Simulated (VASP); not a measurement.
# Mo12C in VASP: single point with PBE

Aim: the single point of Mo12C with PBE.

Everything below comes from runs of VASP 6.6.1. Logs are shortened: lines on timing, memory, paths and dates and some standing lists are left out, and cuts for length are marked.

## (1) The cell of the first run

The cell holds a slab with vacuum, 13 atoms: a = 5.474 Å, b = 5.474 Å, c = 19.808 Å, α = 90.00°, β = 90.00°, γ = 109.47°.

## (2) Single point, PBE

INCAR

```
SYSTEM = Mo12C
PREC = Accurate
ENCUT = 520
EDIFF = 1E-6
ISMEAR = 0
SIGMA = 0.1
LREAL = .FALSE.
LASPH = .TRUE.
NELM = 60
ALGO = Normal
ISIF = 2
LWAVE = .FALSE.
LCHARG = .FALSE.
LDIPOL = .TRUE.
IDIPOL = 3
DIPOL = 0.5 0.5 0.324
GGA = PE
NBANDS = 98
```

KPOINTS

```
Automatic mesh
0
G
  5 5 1
  0 0 0
```

POSCAR

```
Mo12C
1.0
    5.4740909337      0.0000000000      0.0000000000
   -1.8246969779      5.1610224267      0.0000000000
    0.0000000000      0.0000000000     19.8082441241
Mo C
12 1
Direct
    0.2500000000      0.2500000000      0.2019361219
    0.2500000000      0.7500000000      0.2019361219
    0.7500000000      0.2500000000      0.2019361219
    0.7500000000      0.7500000000      0.2019361219
    0.0000000000      0.0000000000      0.3106875864
    0.0000000000      0.5000000000      0.3106875864
    0.5000000000      0.0000000000      0.3106875864
    0.5000000000      0.5000000000      0.3106875864
    0.2500000000      0.2500000000      0.4194336495
    0.2500000000      0.7500000000      0.4194336495
    0.7500000000      0.2500000000      0.4194336495
    0.7500000000      0.7500000000      0.4194336495
    0.3333333333      0.5000000000      0.4860743414
```

Potentials or basis: VASP PAW PBE potentials, release 64 (Mo_sv, C).

Run with:

```sh
$ cat potpaw_PBE.64/Mo_sv/POTCAR potpaw_PBE.64/C/POTCAR > POTCAR
$ mpirun -np 1 vasp_std > vasp.out
```

OUTCAR:

```text
SYSTEM = Mo12C
   PREC = Accurate
   ENCUT = 520
   EDIFF = 1E-6
   ISMEAR = 0
   LREAL = .FALSE.
   LASPH = .TRUE.
   NELM = 60
   ISIF = 2
   GGA = PE

 ion  position               nearest neighbor table
   1  0.250  0.250  0.202-   5 2.67   8 2.67   2 2.74   2 2.74   3 2.74   3 2.74   7 3.10   6 3.10
                             4 3.16   4 3.16
   2  0.250  0.750  0.202-   6 2.67   7 2.67   1 2.74   1 2.74   4 2.74   4 2.74   5 3.10   8 3.10
                             3 3.16   3 3.16
   3  0.750  0.250  0.202-   6 2.67   7 2.67   4 2.74   4 2.74   1 2.74   1 2.74   5 3.10   8 3.10
                             2 3.16   2 3.16
   4  0.750  0.750  0.202-   5 2.67   8 2.67   3 2.74   3 2.74   2 2.74   2 2.74   7 3.10   6 3.10
                             1 3.16   1 3.16
   5  0.000  0.000  0.311-   9 2.67  12 2.67   1 2.67   4 2.67   6 2.74   6 2.74   7 2.74   7 2.74
                            11 3.10  10 3.10   3 3.10   2 3.10   8 3.16   8 3.16
   6  0.000  0.500  0.311-  10 2.67  11 2.67   2 2.67   3 2.67   5 2.74   5 2.74   8 2.74   8 2.74
                             9 3.10  12 3.10   1 3.10   4 3.10   7 3.16   7 3.16
   7  0.500  0.000  0.311-  10 2.67  11 2.67   2 2.67   3 2.67   8 2.74   8 2.74   5 2.74   5 2.74
                             9 3.10  12 3.10   1 3.10   4 3.10   6 3.16   6 3.16
   8  0.500  0.500  0.311-   9 2.67  12 2.67   1 2.67   4 2.67   7 2.74   7 2.74   6 2.74   6 2.74
                            11 3.10  10 3.10   3 3.10   2 3.10   5 3.16   5 3.16
   9  0.250  0.250  0.419-  13 1.85   8 2.67   5 2.67  10 2.74  10 2.74  11 2.74  11 2.74   6 3.10
                             7 3.10  12 3.16  12 3.16
  10  0.250  0.750  0.419-  13 2.06   7 2.67   6 2.67   9 2.74   9 2.74  12 2.74  12 2.74   8 3.10
                             5 3.10  11 3.16  11 3.16
  11  0.750  0.250  0.419-   6 2.67   7 2.67  12 2.74  12 2.74   9 2.74   9 2.74   5 3.10   8 3.10
                            10 3.16  10 3.16
  12  0.750  0.750  0.419-  13 2.60   8 2.67   5 2.67  11 2.74  11 2.74  10 2.74  10 2.74   6 3.10
                             7 3.10   9 3.16   9 3.16
  13  0.333  0.500  0.486-   9 1.85  10 2.06  12 2.60

  LATTYP: Found a base centered orthorhombic cell.
 ALAT       =     6.3209357483
 B/A-ratio  =     1.4142135624
 C/A-ratio  =     3.1337518546

  Lattice vectors:

 A1 = (   5.4740909337,   0.0000000000,   0.0000000000)
 A2 = (  -1.8246969779,   5.1610224267,   0.0000000000)
 A3 = (   0.0000000000,   0.0000000000,  19.8082441241)

Analysis of symmetry for initial positions (statically):
=====================================================================
 Subroutine PRICEL returns:
 Original cell was already a primitive cell.

 Routine SETGRP: Setting up the symmetry group for a
 base centered orthorhombic supercell.

 Subroutine GETGRP returns: Found  1 space group operations
 (whereof  1 operations were pure point group operations)
 out of a pool of  8 trial point group operations.

The static configuration has the point symmetry C_1 .

Analysis of symmetry for dynamics (positions and initial velocities):
=====================================================================
[... 153 lines left out ...]
  energy-cutoff  :      520.00
  volume of cell :      559.62
 maximum number of plane-waves:     15102
 NGX is ok and might be reduce to    42

 dipolmoment           0.000000      0.000000     -0.058225 electrons x Angstroem

 number of electron     171.9999986 magnetization

 dipolmoment           0.000000      0.000000      0.117108 electrons x Angstroem

 Free energy of the ion-electron system (eV)
  ---------------------------------------------------
  ext. energy  EPLUGINS =         0.00000000
  ---------------------------------------------------
  free energy    TOTEN  =      -129.28665465 eV

  energy without entropy =     -129.22031521  energy(sigma->0) =     -129.25348493

 E-fermi :   1.1074     XC(G=0):  -5.6373

 val. band max:        1.1071672919   @ k =  -0.4000   0.2000   0.0000
 cond. band min:       1.1079176446   @ k =   0.4000   0.4000   0.0000
 fundamental gap:      0.0007503527
 Fermi energy:         1.1074050618

 k-point     1 :       0.0000    0.0000    0.0000
  band No.  band energies     occupation
      1     -60.1283      2.00000
      2     -59.9458      2.00000
      3     -59.9395      2.00000
      4     -59.9053      2.00000
      5     -59.8842      2.00000
      6     -59.8295      2.00000
[... 1302 lines left out ...]
     97       2.0107      0.00000
     98       2.0419      0.00000

------------------------ aborting loop because EDIFF is reached ----------------------------------------

 vacuum level on the upper side and lower side of the slab       (xc-potential included)         0.243        -0.484

  FORCE on cell =-STRESS in cart. coord.  units (eV):
  Direction    XX          YY          ZZ          XY          YZ          ZX
  --------------------------------------------------------------------------------------
  -------------------------------------------------------------------------------------
  Total       -8.9984628     -4.3477424      3.6557062     -1.7795271      2.5202033      0.8917662
  in kB      -25.7623320    -12.4474577     10.4661785     -5.0947334      7.2152674      2.5531003
  external PRESSURE =      -9.2478704 kB  Pullay stress =       0.0000000 kB

 VOLUME and BASIS-vectors are now :
 -----------------------------------------------------------------------------
  energy-cutoff  :      520.00
  volume of cell :      559.62
      direct lattice vectors                 reciprocal lattice vectors
     5.474090934  0.000000000  0.000000000     0.182678734  0.064586686  0.000000000
    -1.824696978  5.161022427  0.000000000     0.000000000  0.193760057  0.000000000
     0.000000000  0.000000000 19.808244124     0.000000000  0.000000000  0.050484030

 POSITION                                       TOTAL-FORCE (eV/Angst)
 -----------------------------------------------------------------------------------
      0.91235      1.29026      4.00000         0.058445     -0.036064     -0.039885
      0.00000      3.87077      4.00000        -0.098036     -0.018801     -0.188777
      3.64939      1.29026      4.00000        -0.058941     -0.031033     -0.019203
      2.73705      3.87077      4.00000         0.083808      0.252559      0.172104
      0.00000      0.00000      6.15418        -0.227979     -0.473626     -0.800190
     -0.91235      2.58051      6.15418        -0.027441     -0.219899     -0.162928
      2.73705      0.00000      6.15418         0.118203      0.122254     -0.152845
      1.82470      2.58051      6.15418         0.107132      0.195700     -0.453754
      0.91235      1.29026      8.30824        -0.220640     -1.162157     -0.081310
      0.00000      3.87077      8.30824         0.044246     -0.023442      1.265274
      3.64939      1.29026      8.30824        -0.223130     -0.098156     -0.072838
      2.73705      3.87077      8.30824        -0.134200     -0.347644      0.513670
      0.91235      2.58051      9.62828         0.578532      1.840310      0.020683
 -----------------------------------------------------------------------------------
    total drift:                                0.000032      0.000038      0.000852

  FREE ENERGIE OF THE ION-ELECTRON SYSTEM (eV)
  ---------------------------------------------------
  free  energy   TOTEN  =      -129.2866546474 eV

  energy  without entropy=     -129.2203152146  energy(sigma->0) =     -129.25348493

 vacuum level on the upper side and lower side of the slab         6.399         5.642
```

OSZICAR:

```text
N       E                     dE             d eps       ncg     rms          rms(c)
DAV:   1     0.188171870065E+04    0.18817E+04   -0.10887E+05  3292   0.159E+03
DAV:   2    -0.517573316622E+02   -0.19335E+04   -0.19011E+04  2850   0.472E+02
DAV:   3    -0.136652430182E+03   -0.84895E+02   -0.82021E+02  3456   0.802E+01
[... 28 lines left out ...]
DAV:  32    -0.129286622099E+03   -0.24289E-04   -0.89402E-07  1760   0.318E-03    0.164E-03
DAV:  33    -0.129286646661E+03   -0.24562E-04   -0.16775E-06  1928   0.269E-03    0.168E-03
DAV:  34    -0.129286651947E+03   -0.52858E-05   -0.29270E-07  1616   0.164E-03    0.112E-03
DAV:  35    -0.129286654140E+03   -0.21932E-05   -0.15891E-07  1576   0.103E-03    0.674E-04
DAV:  36    -0.129286654647E+03   -0.50747E-06   -0.79282E-08  1528   0.647E-04
   1 F= -.12928665E+03 E0= -.12925348E+03  d E =-.663394E-01
```

stdout:

```text
POSCAR found type information on POSCAR MoC
 POSCAR found :  2 types and      13 ions
 scaLAPACK will be used
 LDA part: xc-table for (Slater+PW92), standard interpolation
 POSCAR, INCAR and KPOINTS ok, starting setup
 FFT: planning ... GRIDC
 FFT: planning ... GRID_SOFT
 FFT: planning ... GRID
 WAVECAR not read
 entering main loop
```

Run time: 85 min. Hardware: 1 thread of Intel Xeon 8259CL, shared host; peak memory 0.86 GiB.

What came out:

```yaml
Free_energy: -129.2867 eV
Largest_force: 1.929 eV/Å
Band_gap_on_the_k_mesh: zero (bands 86 and 87 overlap by 1.49 eV)
```

Forces in eV/Å, atoms in the order of the input:
```
Mo   0.058 -0.036 -0.040
Mo  -0.098 -0.019 -0.189
Mo  -0.059 -0.031 -0.019
Mo   0.084  0.253  0.172
Mo  -0.228 -0.474 -0.800
Mo  -0.027 -0.220 -0.163
Mo   0.118  0.122 -0.153
Mo   0.107  0.196 -0.454
Mo  -0.221 -1.162 -0.081
Mo   0.044 -0.023  1.265
Mo  -0.223 -0.098 -0.073
Mo  -0.134 -0.348  0.514
C    0.579  1.840  0.021
```
